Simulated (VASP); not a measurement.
# TaTl6 (Im-3m) in VASP: a series of runs

TaTl6 is run at these levels: PBE; tasks: single point, relaxation of cell and atoms.

Everything below comes from runs of VASP 6.6.1. Logs are shortened: lines on timing, memory, paths and dates and some standing lists are left out, and cuts for length are marked.

## (1) The cell of the first run

Symmetry: Im-3m, No. 229, cubic system. Conventional cell: a = 8.396 Å, b = 8.396 Å, c = 8.396 Å, α = 90.00°, β = 90.00°, γ = 90.00°. Within 3.6 Å of Ta (site symmetry m-3m) lie 6 Tl at 2.74 Å. Tl (site symmetry 4mm) has 1 Ta at 2.74 Å and 1 Tl at 2.91 Å within 3.6 Å.

The cell was generated, and may not be a known phase.

## (2) Single point, PBE

INCAR reads:

```
SYSTEM = TaTl6
PREC = Accurate
ENCUT = 520
EDIFF = 1E-7
ISMEAR = 0
SIGMA = 0.1
LREAL = .False.
LASPH = .True.
NELM = 100
ALGO = Fast
ISIF = 2
LWAVE = .False.
LCHARG = .False.
GGA = PE
NBANDS = 54
```

KPOINTS reads:

```
Automatic mesh
0
Gamma
  6 6 6
  0 0 0
```

POSCAR reads:

```
TaTl6
1.0
   -4.1977650406      4.1977650406      4.1977650406
    4.1977650406     -4.1977650406      4.1977650406
    4.1977650406      4.1977650406     -4.1977650406
Ta Tl
1 6
Direct
    0.0000000000      0.0000000000      0.0000000000
    0.6732129772      0.6732129772      0.0000000000
    0.3267870228      0.3267870228      0.0000000000
    0.0000000000      0.3267870228      0.3267870228
    0.0000000000      0.6732129772      0.6732129772
    0.6732129772      0.0000000000      0.6732129772
    0.3267870228      0.0000000000      0.3267870228
```

Potentials or basis: VASP PAW PBE potentials, release 64 (Ta_pv, Tl_d).

On the command line:

```bash
$ cat potpaw_PBE.64/Ta_pv/POTCAR potpaw_PBE.64/Tl_d/POTCAR > POTCAR
$ mpirun -np 1 vasp_std > vasp.out
```

OUTCAR:

```text
SYSTEM = TaTl6
   PREC = Accurate
   ENCUT = 520
   EDIFF = 1E-7
   ISMEAR = 0
   LREAL = .False.
   LASPH = .True.
   NELM = 100
   ISIF = 2
   GGA = PE

 ion  position               nearest neighbor table
   1  0.000  0.000  0.000-   2 2.74   3 2.74   4 2.74   5 2.74   6 2.74   7 2.74
   2  0.673  0.673  0.000-   1 2.74   3 2.91   7 3.88   4 3.88   5 3.88   6 3.88
   3  0.327  0.327  0.000-   1 2.74   2 2.91   4 3.88   7 3.88   5 3.88   6 3.88
   4  0.000  0.327  0.327-   1 2.74   5 2.91   3 3.88   7 3.88   6 3.88   2 3.88
   5  0.000  0.673  0.673-   1 2.74   4 2.91   3 3.88   2 3.88   7 3.88   6 3.88
   6  0.673  0.000  0.673-   1 2.74   7 2.91   3 3.88   2 3.88   5 3.88   4 3.88
   7  0.327  0.000  0.327-   1 2.74   6 2.91   4 3.88   3 3.88   5 3.88   2 3.88

  LATTYP: Found a body centered cubic cell.
 ALAT       =     8.3955300812

  Lattice vectors:

 A1 = (  -4.1977650406,   4.1977650406,   4.1977650406)
 A2 = (   4.1977650406,  -4.1977650406,   4.1977650406)
 A3 = (   4.1977650406,   4.1977650406,  -4.1977650406)

Analysis of symmetry for initial positions (statically):
=====================================================================
 Subroutine PRICEL returns:
 Original cell was already a primitive cell.

 Routine SETGRP: Setting up the symmetry group for a
 body centered cubic supercell.

 Subroutine GETGRP returns: Found 48 space group operations
 (whereof 48 operations were pure point group operations)
 out of a pool of 48 trial point group operations.

The static configuration has the point symmetry O_h .

Analysis of symmetry for dynamics (positions and initial velocities):
=====================================================================
 Subroutine PRICEL returns:
 Original cell was already a primitive cell.

 Routine SETGRP: Setting up the symmetry group for a
 body centered cubic supercell.

 Subroutine GETGRP returns: Found 48 space group operations
 (whereof 48 operations were pure point group operations)
 out of a pool of 48 trial point group operations.

The dynamic configuration has the point symmetry O_h .

 Subroutine INISYM returns: Found 48 space group operations
 (whereof 48 operations are pure point group operations),
 and found     1 'primitive' translations

[... 97 lines left out ...]
   EDIFFG = 0.1E-05   stopping-criterion for IOM
   NSW    =      0    number of steps for IOM
   IBRION =     -1    ionic relax: 0-MD 1-quasi-New 2-CG
   NFREE  =      0    steps in history (QN), initial steepest desc. (CG)
   ISIF   =      2    stress and relaxation
   ISYM   =      2    0-nonsym 1-usesym 2-fastsym
   POTIM  = 0.5000    time-step for ionic-motion
   TEBEG  =    0.0;   TEEND  =   0.0 temperature during run
   PSTRESS=    0.0 pullay stress
   NELECT =      89.0000    total number of electrons
   NUPDOWN=      -1.0000    fix difference up-down
   EMIN   =  10.00;   EMAX   =-10.00  energy-range for DOS
   EFERMI =   0.00;   METHOD = LEGACY
   ISMEAR =     0;   SIGMA  =   0.10  broadening in eV -4-tet -1-fermi 0-gaus
   EFERMI_NEDOS =   21; number of points for ismear=-14 and -15
   IALGO  =     68    algorithm
   IMIX   =      4    mixing-type and parameters
     AMIX     =   0.40;   BMIX     =  1.00
     AMIX_MAG =   1.60;   BMIX_MAG =  1.00
  volume/ion in A,a.u.               =      42.27       285.24
  Fermi-wavevector in a.u.,A,eV,Ry     =   1.096899  2.072839 16.370364  1.203188
  Thomas-Fermi vector in A             =   2.233250
   LORBIT       =      0    0 simple, 1 ext, 2 COOP (PROOUT), +10 PAW based schemes
   GGA     = PE    functional components
   LHFCALC =     F    Hartree Fock is set to
   AEXX    =    0.0000 exact exchange contribution
   IVDW    =     0    specifies the selected vdW correction
   LEPSILON=     F    determine dielectric tensor
   LRPA    =     F    only Hartree local field effects (RPA)
 non-spin polarized calculation
 RMM-DIIS sequential band-by-band and
 Gauss-broadening in eV      SIGMA  =   0.10
  energy-cutoff  :      520.00
  volume of cell :      295.88
 maximum number of plane-waves:      7994
   NGX = 27   NGY = 27   NGZ = 27

 number of electron      88.9999998 magnetization

 Free energy of the ion-electron system (eV)
  ---------------------------------------------------
  ext. energy  EPLUGINS =         0.00000000
  ---------------------------------------------------
  free energy    TOTEN  =       -21.06809329 eV

  energy without entropy =      -21.02087902  energy(sigma->0) =      -21.04448615

 E-fermi :   2.4680     XC(G=0):  -8.0465

 val. band max:        2.4482750098   @ k =  -0.3333   0.5000   0.1667
 cond. band min:       2.4942038426   @ k =   0.3333   0.1667   0.0000
 fundamental gap:      0.0459288329
 Fermi energy:         2.4680247867

 k-point     1 :       0.0000    0.0000    0.0000
  band No.  band energies     occupation
      1     -31.5740      2.00000
      2     -31.5740      2.00000
      3     -31.5740      2.00000
      4      -9.2936      2.00000
      5      -9.2047      2.00000
      6      -9.2047      2.00000
[... 901 lines left out ...]
     53       6.2379      0.00000
     54       6.2379      0.00000

------------------------ aborting loop because EDIFF is reached ----------------------------------------

  FORCE on cell =-STRESS in cart. coord.  units (eV):
  Direction    XX          YY          ZZ          XY          YZ          ZX
  --------------------------------------------------------------------------------------
  -------------------------------------------------------------------------------------
  Total       -0.1037504     -0.1037504     -0.1037504      0.0000000     -0.0000000     -0.0000000
  in kB       -0.5618053     -0.5618053     -0.5618053      0.0000000     -0.0000000     -0.0000000
  external PRESSURE =      -0.5618053 kB  Pullay stress =       0.0000000 kB

 VOLUME and BASIS-vectors are now :
 -----------------------------------------------------------------------------
  energy-cutoff  :      520.00
  volume of cell :      295.88
      direct lattice vectors                 reciprocal lattice vectors
    -4.197765041  4.197765041  4.197765041     0.000000000  0.119111002  0.119111002
     4.197765041 -4.197765041  4.197765041     0.119111002  0.000000000  0.119111002
     4.197765041  4.197765041 -4.197765041     0.119111002  0.119111002  0.000000000

 POSITION                                       TOTAL-FORCE (eV/Angst)
 -----------------------------------------------------------------------------------
      0.00000      0.00000      0.00000        -0.000000     -0.000000     -0.000000
      0.00000      0.00000      5.65198        -0.000000     -0.000000      0.005746
      0.00000      0.00000      2.74355        -0.000000     -0.000000     -0.005746
      2.74355      0.00000      0.00000        -0.005746     -0.000000     -0.000000
      5.65198      0.00000      0.00000         0.005746     -0.000000     -0.000000
      0.00000      5.65198      0.00000        -0.000000      0.005746     -0.000000
      0.00000      2.74355      0.00000        -0.000000     -0.005746     -0.000000
 -----------------------------------------------------------------------------------
    total drift:                                0.000000     -0.000000      0.000000

  FREE ENERGIE OF THE ION-ELECTRON SYSTEM (eV)
  ---------------------------------------------------
  free  energy   TOTEN  =       -21.0680932851 eV

  energy  without entropy=      -21.0208790156  energy(sigma->0) =      -21.04448615
```

OSZICAR:

```text
N       E                     dE             d eps       ncg     rms          rms(c)
DAV:   1     0.542878345896E+03    0.54288E+03   -0.45336E+04  1848   0.146E+03
DAV:   2     0.437926972027E-01   -0.54283E+03   -0.53084E+03  1868   0.340E+02
DAV:   3    -0.217332512174E+02   -0.21777E+02   -0.21333E+02  1996   0.524E+01
DAV:   4    -0.222151208331E+02   -0.48187E+00   -0.47858E+00  1952   0.659E+00
DAV:   5    -0.222278571728E+02   -0.12736E-01   -0.12733E-01  2002   0.108E+00    0.119E+01
RMM:   6    -0.218523589290E+02    0.37550E+00   -0.38582E+00  1797   0.482E+00    0.708E+00
RMM:   7    -0.211746487416E+02    0.67771E+00   -0.12398E+00  1754   0.329E+00    0.456E+00
RMM:   8    -0.211094765413E+02    0.65172E-01   -0.73346E-01  1823   0.292E+00    0.132E+00
RMM:   9    -0.210978721473E+02    0.11604E-01   -0.22222E-01  1874   0.130E+00    0.103E+00
RMM:  10    -0.210672541869E+02    0.30618E-01   -0.38091E-02  1823   0.642E-01    0.114E-01
RMM:  11    -0.210680174697E+02   -0.76328E-03   -0.82204E-03  1918   0.228E-01    0.717E-02
RMM:  12    -0.210680707657E+02   -0.53296E-04   -0.85884E-04  1940   0.935E-02    0.175E-02
RMM:  13    -0.210681059066E+02   -0.35141E-04   -0.31592E-04  1995   0.453E-02    0.246E-02
RMM:  14    -0.210681018238E+02    0.40829E-05   -0.35091E-05  2014   0.195E-02    0.163E-02
RMM:  15    -0.210680931789E+02    0.86449E-05   -0.17823E-05  1884   0.113E-02    0.178E-03
RMM:  16    -0.210680933659E+02   -0.18702E-06   -0.22653E-06  1632   0.514E-03    0.123E-03
RMM:  17    -0.210680932851E+02    0.80803E-07   -0.71162E-07  1437   0.238E-03
   1 F= -.21068093E+02 E0= -.21044486E+02  d E =-.472143E-01
```

Run time: 4.3 min. Hardware: 1 thread of AMD EPYC 9R14 (Zen 4), shared host; peak memory 0.47 GiB.

What came out:

* Free energy: -21.0681 eV
* Pressure: -0.1 GPa
* Largest force: 0.006 eV/Å
* Band gap on the k mesh: zero (an odd number of electrons rules out a gap without spin polarisation)

Forces in eV/Å, atoms in the order of the input:
```
Ta   0.000  0.000  0.000
Tl   0.000  0.000  0.006
Tl   0.000  0.000 -0.006
Tl  -0.006  0.000  0.000
Tl   0.006  0.000  0.000
Tl   0.000  0.006  0.000
Tl   0.000 -0.006  0.000
```

Caveat: spin-orbit coupling is left out, which moves the levels of the heavy elements.

## (3) Relaxation of cell and atoms, PBE

This run uses another cell than the first one, of 40.09 Å³/atom.

INCAR reads:

```
PREC = Accurate
ENCUT = 600
EDIFF = 1E-6
ISMEAR = 0
SIGMA = 0.1
LREAL = F
LASPH = T
NELM = 80
ALGO = Fast
ISIF = 3
LWAVE = F
LCHARG = F
GGA = PE
IBRION = 2
NSW = 90
EDIFFG = -0.04
```

KPOINTS reads:

```
regular mesh
0
Gamma
  4 4 4
```

POSCAR reads:

```
TaTl6
1.0
   -4.1245115400      4.1245115400      4.1245115400
    4.1245115400     -4.1245115400      4.1245115400
    4.1245115400      4.1245115400     -4.1245115400
Ta Tl
1 6
Direct
    0.0000000000      0.0000000000      0.0000000000
    0.7106712500      0.7106712500      0.0000000000
    0.2893287500      0.2893287500      0.0000000000
    0.0000000000      0.2893287500      0.2893287500
    0.0000000000      0.7106712500      0.7106712500
    0.7106712500      0.0000000000      0.7106712500
    0.2893287500      0.0000000000      0.2893287500
```

Potentials or basis: VASP PAW PBE potentials, release 64 (Ta_pv, Tl_d).

On the command line:

```bash
$ cat potpaw_PBE.64/Ta_pv/POTCAR potpaw_PBE.64/Tl_d/POTCAR > POTCAR
$ mpirun -np 1 vasp_std > vasp.out
```

Wall time 25 min (1 thread of AMD EPYC 9R14 (Zen 4), shared host); peak memory 0.58 GiB.

Results (log left out):

| Item | Value |
| --- | --- |
| Free energy | -21.0841 eV |
| Relaxed volume | 42.17 Å³/atom |
| Relaxed cell | a = 7.265 Å, b = 7.265 Å, c = 7.265 Å, α = 109.47°, β = 109.47°, γ = 109.47° |
| Space group after relaxing (to 0.1 Å) | Im-3m (No. 229) |
| Energy gained by relaxing | 792.3 meV/atom |
| Ionic steps | 12 |
| Pressure after relaxing | 0.0 GPa |
| Band gap on the k mesh | zero (an odd number of electrons rules out a gap without spin polarisation) |

Forces in eV/Å, atoms in the order of the input:
```
Ta   0.000  0.000  0.000
Tl   0.000  0.000 -0.002
Tl   0.000  0.000  0.002
Tl   0.002  0.000  0.000
Tl  -0.002  0.000  0.000
Tl   0.000 -0.002  0.000
Tl   0.000  0.002  0.000
```

Step by step:
```tsv
step	energy change (eV)	largest force (eV/Å)	pressure (GPa)	volume (Å³)
1	0.0000	6.4831	13.82	280.66
2	-2.8503	0.6918	-3.55	445.87
3	-4.8348	0.4507	-1.73	355.66
4	-4.8501	0.5468	-1.50	352.21
5	-4.8558	0.6930	-1.16	347.65
6	-5.0859	0.6857	-0.97	333.22
7	-5.5143	0.3772	0.57	292.34
8	-5.5131	0.2378	1.01	286.28
9	-5.5172	0.3157	0.77	289.30
10	-5.5232	0.3462	-0.25	295.74
11	-5.5440	0.0340	0.20	292.69
12	-5.5460	0.0021	0.00	295.21
```

Final structure:
```cif
data_structure
_symmetry_space_group_name_H-M 'P 1'
_symmetry_Int_Tables_number 1
_cell_length_a 7.2653
_cell_length_b 7.2653
_cell_length_c 7.2653
_cell_angle_alpha 109.471
_cell_angle_beta 109.471
_cell_angle_gamma 109.471
_cell_volume 295.21
loop_
_atom_site_label
_atom_site_type_symbol
_atom_site_fract_x
_atom_site_fract_y
_atom_site_fract_z
_atom_site_occupancy
Ta1 Ta 0.00000 0.00000 0.00000 1
Tl1 Tl 0.67339 0.67339 0.00000 1
Tl2 Tl 0.32661 0.32661 0.00000 1
Tl3 Tl 0.00000 0.32661 0.32661 1
Tl4 Tl 0.00000 0.67339 0.67339 1
Tl5 Tl 0.67339 0.00000 0.67339 1
Tl6 Tl 0.32661 0.00000 0.32661 1
```

Levels at points of the mesh, in eV from the Fermi level:
```tsv
k point	band 41	band 42	band 43	band 44	band 45	band 46	band 47	band 48
(0.00, 0.00, 0.00)	-0.51	-0.51	-0.35	-0.35	-0.35	0.39	0.39	0.39
(0.50, 0.00, 0.00)	-1.14	-0.48	-0.11	-0.11	0.03	1.77	1.89	1.89
(0.50, 0.50, 0.50)	-0.60	-0.60	0.00	0.00	0.00	0.27	0.27	0.27
```

Caveat: spin-orbit coupling is left out, which moves the levels of the heavy elements.

The gap in the log of VASP goes by the Fermi energy; the results here count the filled bands.